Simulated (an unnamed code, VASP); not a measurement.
One calculation of SiNi, two programs

```
Si Ni
1.0
    -3.05528    0.00000    0.00000
     0.00000   -3.25831    0.00000
    -0.91659    0.00000   14.12817
Si Ni
6 6
Direct
  0.46568 0.50000 0.11441
  0.36568 0.50000 0.44774
  0.26568 0.50000 0.78108
  0.73431 0.00000 0.88562
  0.93431 0.00000 0.21896
  0.83431 0.00000 0.55229
  0.21576 0.50000 0.94745
  0.41576 0.50000 0.28079
  0.31576 0.50000 0.61412
  0.98423 0.00000 0.05258
  0.88423 0.00000 0.38591
  0.78423 0.00000 0.71925
```

Alike in both runs: task single point; functional PBE; k mesh 15 × 14 × 4; occupations gaussian, width 0.15 eV; no spin polarisation.

```csv
,VASP,unnamed code
version,VASP 6.6.1,unnamed code
potentials or method,"VASP PAW PBE potentials, release 64 (Si, Ni)","scalar-relativistic, plane waves, PAW"
plane-wave cutoff (eV),520,420
valence electrons in the cell,84,132
```

|  | VASP | unnamed code | unnamed code less VASP |
| --- | --- | --- | --- |
| gap on the k mesh at the Fermi level (eV) | none | none | - |
| pressure (GPa) | 1.8 | 1.8 | +0.01 |
| traceless stress, the component that is largest in VASP (GPa) | 3.22 | 3.24 | +0.019 |
| rms of the force components (eV/Å) | 0.512 | 0.521 | +0.0096 |

Atom by atom the forces differ by 0.011 eV/Å (rms over components). A gap of «none» marks a metal or a gap that the smearing closes. With one functional, cell and mesh, what is left measures potentials, basis and numerics. VASP's potentials hold 84 valence electrons a cell and the unnamed code's 132, so a difference there can come from the potentials and not from the codes.

Time and hardware:

- unnamed code: 57 s of wall time on 2 threads of an Intel Xeon at 2.6 GHz (Ice Lake), started by `dft run input.yaml --threads 2 --pin off --max-ram 5120MiB --backend cpu --events-out ev --progress --plain --runs-dir out`.

Each run was timed once on a host shared with other jobs, which can slow it. A time includes anything else that the run computed. The unnamed code was a development build.
